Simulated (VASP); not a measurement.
Crystal: Na.

```
CELL_PARAMETERS angstrom
0.00000 3.70619 3.70619
3.70619 0.00000 3.70619
3.70619 3.70619 0.00000
ATOMIC_POSITIONS crystal
Na 0.12500 0.12500 0.12500
Na 0.87500 0.87500 0.87500
```

This isn't the form of Na at room conditions, which is bcc.

| Item | Value |
| --- | --- |
| Program | VASP 6.6.1 |
| Task | relaxation of cell and atoms |
| Functional | RPBE |
| Potentials or basis | VASP PAW PBE potentials, release 64 (Na_pv) |
| Cutoff | 500 eV |
| k mesh | 8 × 8 × 8 |
| Occupations | fermi-dirac, width 0.1 eV |
| Spin | no spin polarisation |

At the start: pressure 0.4 GPa; volume 50.91 Å³/atom.

Task: How do energy, volume and symmetry change on relaxing?

Result: Over 5 steps the energy falls by 8.2 meV/atom and the volume is 57.46 Å³/atom (+12.9 %); space group Fd-3m (No. 227, to 0.1 Å) before and after.

Step by step:
```tsv
step	energy change (eV)	largest force (eV/Å)	pressure (GPa)	volume (Å³)
1	0.0000	0.0000	0.44	101.82
2	-0.0051	0.0000	0.36	103.87
3	-0.0145	0.0000	0.13	110.21
4	-0.0105	0.0000	-0.20	123.64
5	-0.0163	0.0000	0.00	114.92
```

Final structure:
```
Na
1.0
     0.00000    3.85878    3.85878
     3.85878    0.00000    3.85878
     3.85878    3.85878    0.00000
Na
2
Direct
  0.12500 0.12500 0.12500
  0.87500 0.87500 0.87500
```

Caveat: the PAW data sets were made with another functional, which shifts forces and pressure a little.

Time and hardware: the RPBE cell relaxation behind this (2 atoms in its input) took 2 min of wall time on one MPI rank of Intel Xeon 8481C. Launch command: `mpirun -np 1 vasp_std > vasp.out`. The host was shared with other jobs.
